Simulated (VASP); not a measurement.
# C in VASP: notebook

Runs on C. Level: PBE+D3(BJ). Tasks: single point.

Everything below comes from runs of VASP 6.6.1. Logs are shortened: lines on timing, memory, paths and dates and some standing lists are left out, and cuts for length are marked.

### Step 1. The cell of the first run

The cell holds a slab with vacuum, 2 atoms: a = 2.589 Å, b = 2.497 Å, c = 26.002 Å, α = 90.00°, β = 90.00°, γ = 121.22°.

### Step 2. Single point, PBE+D3(BJ) (strain along x +0.050, then relaxed in part)

File INCAR:

```
SYSTEM = C
PREC     = Accurate       ! precision mode
ENCUT    = 520            ! plane-wave cutoff, eV
EDIFF    = 1E-7           ! SCF threshold, eV
ISMEAR   = 0              ! smearing method
SIGMA    = 0.1            ! smearing width, eV
LREAL    = .FALSE.        ! projectors in reciprocal space
LASPH    = .TRUE.         ! aspherical terms in the spheres
NELM     = 60             ! most SCF steps
ALGO     = Normal         ! electronic algorithm
ISIF     = 2              ! what is computed and relaxed
LWAVE    = .FALSE.        ! write WAVECAR
LCHARG   = .FALSE.        ! write CHGCAR
LDIPOL   = .TRUE.       
IDIPOL   = 3            
DIPOL    = 0.5 0.5 0.500
GGA      = PE             ! functional
IVDW     = 12             ! dispersion correction
NBANDS   = 11             ! bands
```

File KPOINTS:

```
regular mesh
0
G
  21 21 1
  0 0 0
```

File POSCAR:

```
C
1.0
    2.5889510959      0.0000000000      0.0000000000
   -1.2944755479      2.1353308745      0.0000000000
    0.0000000000      0.0000000000     26.0024025614
C
2
Direct
    0.6674383870      0.3348767741      0.5000000000
    0.3325616130      0.6651232259      0.5000000000
```

Potentials or basis: VASP PAW PBE potentials, release 64 (C).

Started as:

```console
$ cat potpaw_PBE.64/C/POTCAR > POTCAR
$ mpirun -np 1 vasp_std > vasp.out
```

OUTCAR:

```text
SYSTEM = C
   PREC = Accurate
   ENCUT = 520
   EDIFF = 1E-7
   ISMEAR = 0
   LREAL = .FALSE.
   LASPH = .TRUE.
   NELM = 60
   ISIF = 2
   GGA = PE
   IVDW = 12
 IVDW          = 12

 ion  position               nearest neighbor table
   1  0.667  0.335  0.500-   2 1.43   2 1.47   2 1.47
   2  0.333  0.665  0.500-   1 1.43   1 1.47   1 1.47

  Warning from LATTYP: Monoclinic adjustment (A1->A3, A2->A1, A3->A2)!
  LATTYP: Found a base centered orthorhombic cell.
 ALAT       =     2.5889510959
 B/A-ratio  =     1.6495721977
 C/A-ratio  =    10.0436051506

  Lattice vectors:

 A1 = (   1.2944755479,  -2.1353308745,   0.0000000000)
 A2 = (   1.2944755480,   2.1353308745,   0.0000000000)
 A3 = (   0.0000000000,   0.0000000000,  26.0024025614)

Analysis of symmetry for initial positions (statically):
=====================================================================
 Subroutine PRICEL returns:
 Original cell was already a primitive cell.

 Routine SETGRP: Setting up the symmetry group for a
 base centered orthorhombic supercell.

 Subroutine GETGRP returns: Found  8 space group operations
 (whereof  8 operations were pure point group operations)
 out of a pool of  8 trial point group operations.

The static configuration has the point symmetry D_2h.

Analysis of symmetry for dynamics (positions and initial velocities):
=====================================================================
 Subroutine PRICEL returns:
 Original cell was already a primitive cell.

 Routine SETGRP: Setting up the symmetry group for a
 base centered orthorhombic supercell.

 Subroutine GETGRP returns: Found  8 space group operations
 (whereof  8 operations were pure point group operations)
 out of a pool of  8 trial point group operations.

The dynamic configuration has the point symmetry D_2h.

 Subroutine INISYM returns: Found  8 space group operations
 (whereof  8 operations are pure point group operations),
 and found     1 'primitive' translations

----------------------------------------------------------------------------------------

                                     Primitive cell

  volume of cell :     143.7482

  direct lattice vectors                    reciprocal lattice vectors
     2.588951096  0.000000000  0.000000000     0.386256813  0.234155749  0.000000000
    -1.294475548  2.135330875  0.000000000     0.000000000  0.468311498  0.000000000
[... 99 lines left out ...]
   EFERMI =   0.00;   METHOD = LEGACY
   ISMEAR =     0;   SIGMA  =   0.10  broadening in eV -4-tet -1-fermi 0-gaus
   EFERMI_NEDOS =   21; number of points for ismear=-14 and -15
   IALGO  =     38    algorithm
   IMIX   =      4    mixing-type and parameters
     AMIX     =   0.40;   BMIX     =  1.00
     AMIX_MAG =   1.60;   BMIX_MAG =  1.00
  volume/ion in A,a.u.               =      71.87       485.03
  Fermi-wavevector in a.u.,A,eV,Ry     =   0.625035  1.181144  5.315363  0.390668
  Thomas-Fermi vector in A             =   1.685799
   LORBIT       =      0    0 simple, 1 ext, 2 COOP (PROOUT), +10 PAW based schemes
   GGA     = PE    functional components
   LHFCALC =     F    Hartree Fock is set to
   AEXX    =    0.0000 exact exchange contribution
   IVDW    =    12    specifies the selected vdW correction
   LEPSILON=     F    determine dielectric tensor
   LRPA    =     F    only Hartree local field effects (RPA)
 non-spin polarized calculation
 Gauss-broadening in eV      SIGMA  =   0.10
  energy-cutoff  :      520.00
  volume of cell :      143.75
 maximum number of plane-waves:      3900
   NGX =  9   NGY =  9   NGZ = 97

 dipolmoment           0.000000      0.000000      0.000000 electrons x Angstroem

 number of electron       8.0000000 magnetization

 dipolmoment           0.000000      0.000000     -0.000000 electrons x Angstroem

 Free energy of the ion-electron system (eV)
  ---------------------------------------------------
  ext. energy  EPLUGINS =         0.00000000
  ---------------------------------------------------
  free energy    TOTEN  =       -18.32662522 eV

  energy without entropy =      -18.32662477  energy(sigma->0) =      -18.32662500

 E-fermi :  -3.3150     XC(G=0):  -1.6516

 val. band max:       -3.5799541997   @ k =   0.3333   0.3333   0.0000
 cond. band min:      -3.0500482812   @ k =   0.3333   0.3333   0.0000
 fundamental gap:      0.5299059186
 Fermi energy:        -3.3150018876

 k-point     1 :       0.0000    0.0000    0.0000
  band No.  band energies     occupation
      1     -22.2693      2.00000
      2     -10.4600      2.00000
      3      -6.5280      2.00000
      4      -6.2355      2.00000
      5       0.1602      0.00000
      6       0.9180      0.00000
      7       1.1938      0.00000
      8       1.6589      0.00000
      9       1.9425      0.00000
     10       2.8488      0.00000
     11       3.2478      0.00000
[... 309 lines left out ...]
 k-point    24 :      -0.4286    0.0476    0.0000
  band No.  band energies     occupation
      1     -18.7785      2.00000
      2     -14.4828      2.00000
      3      -9.2769      2.00000
      4      -6.6076      2.00000
      5      -0.4456      0.00000
      6       4.2816      0.00000
      7       5.0500      0.00000
      8       5.8566      0.00000
      9       6.2261      0.00000
     10       6.6523      0.00000
     11       6.9452      0.00000

 [... further k-points ...]

------------------------ aborting loop because EDIFF is reached ----------------------------------------

 vacuum level on the upper side and lower side of the slab       (xc-potential included)        -0.011        -0.011

 Edisp (eV)   -0.17296

 E8    (eV) :    -0.0542

  FORCE on cell =-STRESS in cart. coord.  units (eV):
  Direction    XX          YY          ZZ          XY          YZ          ZX
  --------------------------------------------------------------------------------------
  -------------------------------------------------------------------------------------
  Total      -5.26175    -0.89725    -0.00990    -0.00000     0.00000     0.00000
  in kB     -58.64596   -10.00053    -0.11032    -0.00000     0.00000     0.00000
  external pressure =      -22.92 kB  Pullay stress =        0.00 kB

 VOLUME and BASIS-vectors are now :
 -----------------------------------------------------------------------------
  energy-cutoff  :      520.00
  volume of cell :      143.75
      direct lattice vectors                 reciprocal lattice vectors
     2.588951096  0.000000000  0.000000000     0.386256813  0.234155749  0.000000000
    -1.294475548  2.135330875  0.000000000     0.000000000  0.468311498  0.000000000
     0.000000000  0.000000000 26.002402561     0.000000000  0.000000000  0.038457985

 POSITION                                       TOTAL-FORCE (eV/Angst)
 -----------------------------------------------------------------------------------
      1.29448      0.71507     13.00120         0.000000      0.004201      0.000000
      0.00000      1.42026     13.00120        -0.000000     -0.004201      0.000000
 -----------------------------------------------------------------------------------
    total drift:                               -0.000000      0.000000     -0.000000

  FREE ENERGIE OF THE ION-ELECTRON SYSTEM (eV)
  ---------------------------------------------------
  free  energy   TOTEN  =       -18.4995871046 eV

  energy  without entropy=      -18.4995866472  energy(sigma->0) =      -18.49958688

 vacuum level on the upper side and lower side of the slab         1.110         1.110
```

Wall time 2 min (1 thread of Intel Xeon 6975P-C (Granite Rapids), shared host); peak memory 0.35 GiB.

What came out:

```yaml
Free_energy: -18.4996 eV
Largest_force: 0.004 eV/Å
Dispersion_energy_per_atom: -0.086 eV
```

Forces in eV/Å, atoms in the order of the input:
```
C    0.000  0.004  0.000
C    0.000 -0.004  0.000
```

Caveat: the cell differs from its parent crystal (strain along x +0.050, then relaxed in part).

### Step 3. Single point, PBE+D3(BJ) (strain along y +0.050, then relaxed in part)

File INCAR:

```
SYSTEM = C
PREC = Accurate ; ENCUT = 520
EDIFF = 1E-7 ; ISMEAR = 0
SIGMA = 0.1 ; LREAL = .False.
LASPH = .True. ; NELM = 80
ALGO = Normal ; ISIF = 2
LWAVE = .False. ; LCHARG = .False.
LDIPOL = .True. ; IDIPOL = 3
DIPOL = 0.5 0.5 0.500 ; GGA = PE
IVDW = 12 ; NBANDS = 11
```

File KPOINTS:

```
regular mesh
0
Gamma
  21 21 1
  0 0 0
```

File POSCAR:

```
C
1.0
    2.4656677103      0.0000000000      0.0000000000
   -1.2328338551      2.2420974182      0.0000000000
    0.0000000000      0.0000000000     26.0024025614
C
2
Direct
    0.6661678903      0.3323357806      0.5000000000
    0.3338321097      0.6676642194      0.5000000000
```

Potentials or basis: VASP PAW PBE potentials, release 64 (C).

Started as:

```console
$ cat potpaw_PBE.64/C/POTCAR > POTCAR
$ mpirun -np 1 vasp_std > vasp.out
```

It took 2 min on 1 thread of Intel Xeon 6975P-C (Granite Rapids), shared host; peak memory 0.35 GiB.

It converged, with:

```
Free energy                : -18.4987 eV
Largest force              : 0.007 eV/Å
Dispersion energy per atom : -0.086 eV
```

Forces on the atoms (eV/Å):
```
C    0.000 -0.007  0.000
C    0.000  0.007  0.000
```

Caveat: the cell differs from its parent crystal (strain along y +0.050, then relaxed in part).
